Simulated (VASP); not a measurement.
# Hg (P6_3/mmc) in VASP: notebook

Runs on Hg. Level: BLYP. Tasks: relaxation of cell and atoms, single point.

All numbers are computed with VASP 6.6.1; they aren't measurements. Logs are shortened: lines on timing, memory, paths and dates and some standing lists are left out, and cuts for length are marked.

**1. The cell of the first run**

The structure is hexagonal, space group P6_3/mmc (No. 194). The conventional cell has a = 3.195 Å, b = 3.195 Å, c = 5.218 Å, α = 90.00°, β = 90.00°, γ = 120.00°. Hg (site symmetry -6m2) has 12 Hg at 3.20 Å within 4.2 Å.

**2. Relaxation of cell and atoms, BLYP**

INCAR

```
  PREC = Accurate
  ENCUT = 600
  EDIFF = 1E-7
  ISMEAR = -1
  SIGMA = 0.1
  LREAL = F
  LASPH = T
  NELM = 100
  ALGO = Normal
  ISIF = 3
  LWAVE = F
  LCHARG = F
  GGA = B5
  ALDAX = 1.0
  AGGAX = 1.0
  AGGAC = 1.0
  ALDAC = 0.0
  IBRION = 2
  NSW = 80
  EDIFFG = -0.01
```

KPOINTS

```
Automatic mesh
0
Gamma
  11 11 6
```

POSCAR

```
Hg
1.0
    3.1954827370      0.0000000000      0.0000000000
   -1.5977413685      2.7673692276      0.0000000000
    0.0000000000      0.0000000000      5.2182233095
Hg
2
Direct
    0.3333333333      0.6666666667      0.2500000000
    0.6666666667      0.3333333333      0.7500000000
```

Potentials or basis: VASP PAW PBE potentials, release 64 (Hg).

Command:

```sh
> cat potpaw_PBE.64/Hg/POTCAR > POTCAR
> mpirun -np 1 vasp_std > vasp.out
```

OUTCAR:

```text
PREC = Accurate
   ENCUT = 600
   EDIFF = 1E-7
   ISMEAR = -1
   LREAL = F
   LASPH = T
   NELM = 100
   ISIF = 3
   GGA = B5
   IBRION = 2
   NSW = 80
   EDIFFG = -0.01

 ion  position               nearest neighbor table
   1  0.333  0.667  0.250-   2 3.20   2 3.20   2 3.20   2 3.20   2 3.20   2 3.20
   2  0.667  0.333  0.750-   1 3.20   1 3.20   1 3.20   1 3.20   1 3.20   1 3.20

  LATTYP: Found a hexagonal cell.
 ALAT       =     3.1954827370
 C/A-ratio  =     1.6330000000

  Lattice vectors:

 A1 = (   3.1954827370,   0.0000000000,   0.0000000000)
 A2 = (  -1.5977413685,   2.7673692276,   0.0000000000)
 A3 = (   0.0000000000,   0.0000000000,   5.2182233095)

Analysis of symmetry for initial positions (statically):
=====================================================================
 Subroutine PRICEL returns:
 Original cell was already a primitive cell.

 Routine SETGRP: Setting up the symmetry group for a
 hexagonal supercell.

 Subroutine GETGRP returns: Found 24 space group operations
 (whereof 12 operations were pure point group operations)
 out of a pool of 24 trial point group operations.

The static configuration has the point symmetry D_3d.
 The point group associated with its full space group is D_6h.

Analysis of symmetry for dynamics (positions and initial velocities):
=====================================================================
 Subroutine PRICEL returns:
 Original cell was already a primitive cell.

 Routine SETGRP: Setting up the symmetry group for a
 hexagonal supercell.

 Subroutine GETGRP returns: Found 24 space group operations
 (whereof 12 operations were pure point group operations)
 out of a pool of 24 trial point group operations.

The dynamic configuration has the point symmetry D_3d.
 The point group associated with its full space group is D_6h.

 Subroutine INISYM returns: Found 24 space group operations
 (whereof 12 operations are pure point group operations),
 and found     1 'primitive' translations

----------------------------------------------------------------------------------------

                                     Primitive cell

  volume of cell :      46.1452

  direct lattice vectors                    reciprocal lattice vectors
     3.195482737  0.000000000  0.000000000     0.312941763  0.180677011  0.000000000
    -1.597741368  2.767369228  0.000000000     0.000000000  0.361354022  0.000000000
     0.000000000  0.000000000  5.218223309     0.000000000  0.000000000  0.191636107

  length of vectors
     3.195482737  3.195482737  5.218223309     0.361354022  0.361354022  0.191636107

  position of ions in fractional coordinates (direct lattice)
     0.333333333  0.666666667  0.250000000
     0.666666667  0.333333333  0.750000000

  ion indices of the primitive-cell ions
   primitive index   ion index
                 1           1
                 2           2

----------------------------------------------------------------------------------------

 KPOINTS: Automatic mesh

Automatic generation of k-mesh.
 Grid dimensions read from file:
 generate k-points for:   11   11    6

 Generating k-lattice:

  Cartesian coordinates                     Fractional coordinates (reciprocal lattice)
     0.028449251  0.016425183  0.000000000     0.090909091 -0.000000000  0.000000000
     0.000000000  0.032850366  0.000000000     0.000000000  0.090909091  0.000000000
     0.000000000  0.000000000  0.031939351     0.000000000  0.000000000  0.166666667

  Length of vectors
     0.032850366  0.032850366  0.031939351

  Shift w.r.t. Gamma in fractional coordinates (k-lattice)
     0.000000000  0.000000000  0.000000000

 Subroutine IBZKPT returns following result:
 ===========================================

 Found     64 irreducible k-points:

 Following reciprocal coordinates:
            Coordinates               Weight
  0.000000  0.000000  0.000000      1.000000
  0.090909  0.000000  0.000000      6.000000
  0.181818  0.000000  0.000000      6.000000
  0.272727 -0.000000  0.000000      6.000000
  0.363636  0.000000  0.000000      6.000000
  0.454545  0.000000  0.000000      6.000000
[... 16 lines left out ...]
  0.090909  0.090909  0.166667     12.000000
  0.181818  0.090909  0.166667     24.000000
 [... further k-points ...]
   k-points           NKPTS =     64   k-points in BZ     NKDIM =     64   number of bands    NBANDS=     16
   number of dos      NEDOS =    301   number of ions     NIONS =      2
   total plane-waves  NPLWV =  32928
   dimension x,y,z NGX =    28 NGY =   28 NGZ =   42
   dimension x,y,z NGXF=    56 NGYF=   56 NGZF=   84
   ions per type =               2
   NGX,Y,Z   is equivalent  to a cutoff of  14.57, 14.57, 13.38 a.u.
   NGXF,Y,Z  is equivalent  to a cutoff of  29.13, 29.13, 26.76 a.u.
 SYSTEM =  unknown system
   PREC   = accura    normal or accurate (medium, high low for compatibility)
   ISTART =      0    job   : 0-new  1-cont  2-samecut
   ICHARG =      2    charge: 1-file 2-atom 10-const
   ISPIN  =      1    spin polarized calculation?
   LNONCOLLINEAR =      F non collinear calculations
   LSORBIT =      F    spin-orbit coupling
   LASPH  =      T    aspherical Exc in radial PAW
   ENCUT  =  600.0 eV  44.10 Ry    6.64 a.u.   6.38  6.38 10.42*2*pi/ulx,y,z
   NELM   =    100;   NELMIN=  2; NELMDL= -5     # of ELM steps
   EDIFF  = 0.1E-06   stopping-criterion for ELM
   LREAL  =      F    real-space projection
   EDIFFG = -.1E-01   stopping-criterion for IOM
   NSW    =     80    number of steps for IOM
   IBRION =      2    ionic relax: 0-MD 1-quasi-New 2-CG
   NFREE  =      1    steps in history (QN), initial steepest desc. (CG)
   ISIF   =      3    stress and relaxation
   ISYM   =      2    0-nonsym 1-usesym 2-fastsym
   POTIM  = 0.5000    time-step for ionic-motion
   TEBEG  =    0.0;   TEEND  =   0.0 temperature during run
   PSTRESS=    0.0 pullay stress
   NELECT =      24.0000    total number of electrons
   NUPDOWN=      -1.0000    fix difference up-down
   EMIN   =  10.00;   EMAX   =-10.00  energy-range for DOS
   EFERMI =   0.00;   METHOD = LEGACY
   ISMEAR =    -1;   SIGMA  =   0.10  broadening in eV -4-tet -1-fermi 0-gaus
   EFERMI_NEDOS =   21; number of points for ismear=-14 and -15
   IALGO  =     38    algorithm
   IMIX   =      4    mixing-type and parameters
     AMIX     =   0.40;   BMIX     =  1.00
     AMIX_MAG =   1.60;   BMIX_MAG =  1.00
  volume/ion in A,a.u.               =      23.07       155.70
  Fermi-wavevector in a.u.,A,eV,Ry     =   1.316547  2.487914 23.582938  1.733297
  Thomas-Fermi vector in A             =   2.446652
   LORBIT       =      0    0 simple, 1 ext, 2 COOP (PROOUT), +10 PAW based schemes
   GGA     = B5    functional components
   LHFCALC =     F    Hartree Fock is set to
   AEXX    =    0.0000 exact exchange contribution
   IVDW    =     0    specifies the selected vdW correction
   LEPSILON=     F    determine dielectric tensor
   LRPA    =     F    only Hartree local field effects (RPA)
 conjugate gradient relaxation of ions
 non-spin polarized calculation
  energy-cutoff  :      600.00
  volume of cell :       46.15
 maximum number of plane-waves:      1556
 NGX is ok and might be reduce to    28

--------------------------------------- Ionic step        1  -------------------------------------------

 number of electron      24.0000000 magnetization

 Free energy of the ion-electron system (eV)
  ---------------------------------------------------
  ext. energy  EPLUGINS =         0.00000000
  ---------------------------------------------------
  free energy    TOTEN  =         1.00625474 eV

  energy without entropy =        1.02821576  energy(sigma->0) =        1.01723525

 E-fermi :   3.2390     XC(G=0): -10.4002

 val. band max:        3.2322175311   @ k =   0.3636   0.0000   0.0000
 cond. band min:       3.2550211097   @ k =   0.2727   0.2727   0.1667
 fundamental gap:      0.0228035786
 Fermi energy:         3.2389691623

 k-point     1 :       0.0000    0.0000    0.0000
  band No.  band energies     occupation
      1      -5.7574      2.00000
      2      -4.7212      2.00000
      3      -3.7031      2.00000
      4      -3.6266      2.00000
      5      -3.6266      2.00000
      6      -3.4864      2.00000
[... 8 lines left out ...]
     15      16.1200      0.00000
     16      16.9581      0.00000
[... 1176 lines left out ...]
 POSITION                                       TOTAL-FORCE (eV/Angst)
 -----------------------------------------------------------------------------------
     -0.00000      2.36873      1.67617         0.000000      0.000000      0.000000
      2.05138      1.18437      5.02850        -0.000000     -0.000000      0.000000
 -----------------------------------------------------------------------------------
    total drift:                               -0.000000      0.000000     -0.000000

  FREE ENERGIE OF THE ION-ELECTRON SYSTEM (eV)
  ---------------------------------------------------
  free  energy   TOTEN  =         0.0847585458 eV

  energy  without entropy=        0.0847594560  energy(sigma->0) =        0.08475900

--------------------------------------- Ionic step        9  -------------------------------------------

 number of electron      24.0000005 magnetization

 Free energy of the ion-electron system (eV)
  ---------------------------------------------------
  ext. energy  EPLUGINS =         0.00000000
  ---------------------------------------------------
  free energy    TOTEN  =         0.08465792 eV

  energy without entropy =        0.08465879  energy(sigma->0) =        0.08465835

 E-fermi :  -1.0920     XC(G=0):  -6.8895

 val. band max:       -2.4535337392   @ k =   0.2727   0.1818   0.0000
 cond. band min:      -0.0291563231   @ k =   0.0000   0.0000   0.0000
 fundamental gap:      2.4243774161
 Fermi energy:        -1.0920488692

 k-point     1 :       0.0000    0.0000    0.0000
  band No.  band energies     occupation
      1      -6.6391      2.00000
      2      -6.5465      2.00000
      3      -6.5303      2.00000
      4      -6.5303      2.00000
      5      -6.5084      2.00000
      6      -6.5084      2.00000
[... 8 lines left out ...]
     15       6.5913      0.00000
     16       7.7721      0.00000
[... 459 lines left out ...]
 POSITION                                       TOTAL-FORCE (eV/Angst)
 -----------------------------------------------------------------------------------
     -0.00000      2.37484      1.66779         0.000000     -0.000000      0.000000
      2.05667      1.18742      5.00336        -0.000000      0.000000      0.000000
 -----------------------------------------------------------------------------------
    total drift:                               -0.000000      0.000000     -0.000000

  FREE ENERGIE OF THE ION-ELECTRON SYSTEM (eV)
  ---------------------------------------------------
  free  energy   TOTEN  =         0.0846579175 eV

  energy  without entropy=        0.0846587866  energy(sigma->0) =        0.08465835

 reached required accuracy - stopping structural energy minimisation
```

Run time: 5.9 min. Hardware: 1 thread of Intel Xeon Platinum 8488C (Sapphire Rapids), shared host; peak memory 0.21 GiB.

What came out:

* Free energy: 0.0847 eV
* Relaxed volume: 48.88 Å³/atom
* Relaxed cell: a = 4.113 Å, b = 4.113 Å, c = 6.671 Å, α = 90.00°, β = 90.00°, γ = 120.00°
* Space group after relaxing (to 0.1 Å): P6_3/mmc (No. 194)
* Energy gained by relaxing: 460.8 meV/atom
* Ionic steps: 9
* Pressure after relaxing: 0.0 GPa
* Band gap on the k mesh: 2.42 eV (least direct gap 3.01 eV)

The path:
```tsv
step	energy change (eV)	largest force (eV/Å)	pressure (GPa)	volume (Å³)
1	0.0000	0.0000	13.39	46.15
2	-0.6515	0.0000	3.74	60.25
3	-0.8035	0.0000	1.77	69.53
4	-0.9163	0.0000	0.23	90.84
5	-0.9210	0.0000	0.06	95.80
6	-0.9214	0.0000	0.00	97.73
7	-0.9214	0.0000	0.00	97.73
8	-0.9215	0.0000	0.00	97.74
9	-0.9216	0.0000	0.00	97.75
```

Final structure:
```
CELL_PARAMETERS angstrom
4.11334 0.00000 0.00000
-2.05667 3.56225 0.00000
0.00000 0.00000 6.67115
ATOMIC_POSITIONS crystal
Hg 0.33333 0.66667 0.25000
Hg 0.66667 0.33333 0.75000
```

Levels at points of the mesh, in eV from the valence-band top:
```tsv
k point	band 9	band 10	band 11	band 12	band 13	band 14	band 15	band 16
(0.00, 0.00, 0.00)	-3.87	-3.87	-3.26	-0.78	2.42	9.04	9.04	10.23
(0.00, 0.00, 0.50)	-3.92	-3.92	-2.41	-2.41	5.80	5.80	9.61	9.61
```

Caveat: the volume moved by over 15 % at a fixed basis, so the end points are rough; the PAW data sets were made with another functional, which shifts forces and pressure a little; spin-orbit coupling is left out, which moves the levels of the heavy elements. A k mesh can miss the band edges.

**3. Single point, BLYP**

This run uses another cell than the first one, of 150.60 Å³/atom.

INCAR

```
AGGAC = 1.0
AGGAX = 1.0
ALDAC = 0.0
ALDAX = 1.0
ALGO = Normal
EDIFF = 1E-6
ENCUT = 520
GGA = B5
ISIF = 2
ISMEAR = -1
LASPH = T
LCHARG = F
LREAL = F
LWAVE = F
NBANDS = 19
NELM = 100
PREC = Accurate
SIGMA = 0.1
```

KPOINTS

```
k-points
0
Gamma
  10 10 6
```

POSCAR

```
Hg
1.0
    6.0938689268      0.0000000000      0.0000000000
   -3.0469344634      5.2774452979      0.0000000000
    0.0000000000      0.0000000000      9.3656859700
Hg
2
Direct
    0.3333333333      0.6666666667      0.2500000000
    0.6666666667      0.3333333333      0.7500000000
```

Potentials or basis: VASP PAW PBE potentials, release 64 (Hg).

Command:

```sh
> cat potpaw_PBE.64/Hg/POTCAR > POTCAR
> mpirun -np 1 vasp_std > vasp.out
```

OUTCAR:

```text
EDIFF = 1E-6
   ENCUT = 520
   GGA = B5
   ISIF = 2
   ISMEAR = -1
   LASPH = T
   LREAL = F
   NELM = 100
   PREC = Accurate

 ion  position               nearest neighbor table
   1  0.333  0.667  0.250-
   2  0.667  0.333  0.750-

  LATTYP: Found a hexagonal cell.
 ALAT       =     6.0938689268
 C/A-ratio  =     1.5369030878

  Lattice vectors:

[... 712 lines left out ...]
     18       0.8550      0.00000
     19       2.9876      0.00000

 [... further k-points ...]

------------------------ aborting loop because EDIFF is reached ----------------------------------------

  FORCE on cell =-STRESS in cart. coord.  units (eV):
  Direction    XX          YY          ZZ          XY          YZ          ZX
  --------------------------------------------------------------------------------------
  -------------------------------------------------------------------------------------
  Total        0.0397556      0.0397556      0.0437235      0.0000000      0.0000000      0.0000000
  in kB        0.2114719      0.2114719      0.2325783      0.0000000      0.0000000      0.0000000
  external PRESSURE =       0.2185073 kB  Pullay stress =       0.0000000 kB

 VOLUME and BASIS-vectors are now :
 -----------------------------------------------------------------------------
  energy-cutoff  :      520.00
  volume of cell :      301.20
      direct lattice vectors                 reciprocal lattice vectors
     6.093868927  0.000000000  0.000000000     0.164099362  0.094742811  0.000000000
    -3.046934463  5.277445298  0.000000000     0.000000000  0.189485621  0.000000000
     0.000000000  0.000000000  9.365685970     0.000000000  0.000000000  0.106772745

 POSITION                                       TOTAL-FORCE (eV/Angst)
 -----------------------------------------------------------------------------------
     -0.00000      3.51830      2.34142        -0.000000      0.000000      0.000000
      3.04693      1.75915      7.02426         0.000000     -0.000000     -0.000000
 -----------------------------------------------------------------------------------
    total drift:                               -0.000000      0.000000     -0.000000

  FREE ENERGIE OF THE ION-ELECTRON SYSTEM (eV)
  ---------------------------------------------------
  free  energy   TOTEN  =        -0.0367491164 eV

  energy  without entropy=       -0.0367491161  energy(sigma->0) =       -0.03674912
```

OSZICAR:

```text
N       E                     dE             d eps       ncg     rms          rms(c)
DAV:   1     0.162066117187E+03    0.16207E+03   -0.80473E+03  2128   0.918E+02
DAV:   2     0.105708511963E+02   -0.15150E+03   -0.14176E+03  2816   0.202E+02
DAV:   3    -0.993110637637E-02   -0.10581E+02   -0.10547E+02  2305   0.616E+01
DAV:   4    -0.700453937679E-01   -0.60114E-01   -0.60105E-01  2263   0.527E+00
DAV:   5    -0.705913494876E-01   -0.54596E-03   -0.54593E-03  2335   0.411E-01    0.170E+00
DAV:   6    -0.382986916161E-01    0.32293E-01   -0.11715E-01  2203   0.254E+00    0.274E-01
DAV:   7    -0.368460931368E-01    0.14526E-02   -0.75844E-03  2152   0.600E-01    0.828E-02
DAV:   8    -0.367647880835E-01    0.81305E-04   -0.23831E-04  2146   0.127E-01    0.265E-02
DAV:   9    -0.367482971978E-01    0.16491E-04   -0.29221E-05  2152   0.461E-02    0.724E-03
DAV:  10    -0.367442929023E-01    0.40043E-05   -0.10045E-05  1983   0.252E-02    0.137E-03
DAV:  11    -0.367485262768E-01   -0.42334E-05   -0.79937E-06  1689   0.162E-02    0.115E-03
DAV:  12    -0.367470519368E-01    0.14743E-05   -0.22104E-05  1947   0.233E-02    0.417E-04
DAV:  13    -0.367490261187E-01   -0.19742E-05   -0.37126E-06  1692   0.127E-02    0.187E-04
DAV:  14    -0.367491164020E-01   -0.90283E-07   -0.28086E-08  1624   0.140E-03
   1 F= -.36749116E-01 E0= -.36749116E-01  d E =-.267933E-09
```

stdout:

```text
POSCAR found type information on POSCAR Hg
 POSCAR found :  1 types and       2 ions
 scaLAPACK will be used
 -----------------------------------------------------------------------------
|                                                                             |
|                                                                             |
|     You enforced a specific xc type in the INCAR file but a different       |
|     I HOPE YOU KNOW WHAT YOU ARE DOING!                                     |
|                                                                             |
 -----------------------------------------------------------------------------

 LDA part: xc-table for (Slater(with rela. corr.)+VWN5), standard interpolation
 POSCAR, INCAR and KPOINTS ok, starting setup
 FFT: planning ... GRIDC
 FFT: planning ... GRID_SOFT
 FFT: planning ... GRID
 WAVECAR not read
 entering main loop
```

Run time: 4.8 min. Hardware: 1 thread of Intel Xeon Platinum 8488C (Sapphire Rapids), shared host; peak memory 0.57 GiB.

What came out:

| Item | Value |
| --- | --- |
| Free energy | -0.0367 eV |
| Pressure | 0.0 GPa |
| Band gap on the k mesh | 4.78 eV (least direct gap 4.82 eV) |

Levels at points of the mesh, in eV from the valence-band top:
| k point | band 9 | band 10 | band 11 | band 12 | band 13 | band 14 | band 15 | band 16 |
| --- | --- | --- | --- | --- | --- | --- | --- | --- |
| (0.00, 0.00, 0.00) | -3.03 | -3.03 | -0.33 | -0.04 | 4.78 | 6.47 | 6.47 | 6.79 |
| (0.50, 0.00, 0.00) | -3.03 | -3.03 | -0.10 | -0.01 | 4.90 | 5.32 | 5.57 | 5.96 |
| (0.00, 0.00, 0.50) | -3.03 | -3.03 | -0.20 | -0.20 | 5.51 | 5.51 | 6.63 | 6.63 |
| (0.50, 0.00, 0.50) | -3.03 | -3.03 | -0.05 | -0.05 | 4.86 | 4.86 | 6.24 | 6.24 |

Caveat: the nearest neighbours stand farther apart than a usual bond; the PAW data sets were made with another functional, which shifts forces and pressure a little; spin-orbit coupling is left out, which moves the levels of the heavy elements. A k mesh can miss the band edges.

(Part 1 of 2 ends here.)
